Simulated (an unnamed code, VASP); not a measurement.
# RhN in VASP and in the unnamed code

```
Rh N
1.0
     2.96283    0.00000    0.00000
    -1.48141    2.56588    0.00000
     0.00000    0.00000    2.89157
Rh N
1 1
Cartesian
  0.0000 0.0000 0.0000
  1.4814 0.8553 1.4458
```

Alike in both runs: task single point; functional PBEsol; k mesh 7 × 7 × 7; occupations gaussian, width 0.05 eV; collinear spin; Hubbard terms Rh d U = 5.0 eV.

|  | VASP | unnamed code |
| --- | --- | --- |
| version | VASP 6.6.1 | unnamed code |
| potentials or method | VASP PAW PBE potentials, release 64 (Rh_pv, N) | unnamed-code PAW |
| plane-wave cutoff (eV) | 520 | 420 |
| valence electrons in the cell | 20 | 22 |

```tsv
	VASP	unnamed code	unnamed code less VASP
gap on the k mesh at the Fermi level (eV)	none	none	-
pressure (GPa)	-26.3	-20.3	+5.98
traceless stress, the component that is largest in VASP (GPa)	-2.33	-0.90	+1.425
net moment per atom (μB)	0.00	0.00	0.000
```

VASP's potentials were made for PBE, not for PBEsol. The programs project onto different local orbitals, so the same U acts differently, and such runs can settle in different states. A gap of «none» marks a metal or a gap that the smearing closes. VASP's potentials hold 20 valence electrons a cell and the unnamed code's 22, so a difference there can come from the potentials and not from the codes.

Noted on the unnamed code's run: the magnetic or orbital state may not be the lowest.

Cost of the runs:

- unnamed code: 30 s of wall time on 2 threads of an Arm Neoverse V2, started by `dft run input.yaml --threads 2 --pin off --max-ram 5632MiB --backend cpu --events-out ev --progress --plain --runs-dir out`.

Each time is that of a single run on a shared host, so it is rough. A run may also have computed things that aren't shown. The unnamed code was a development build. These times show the scale of the cost.
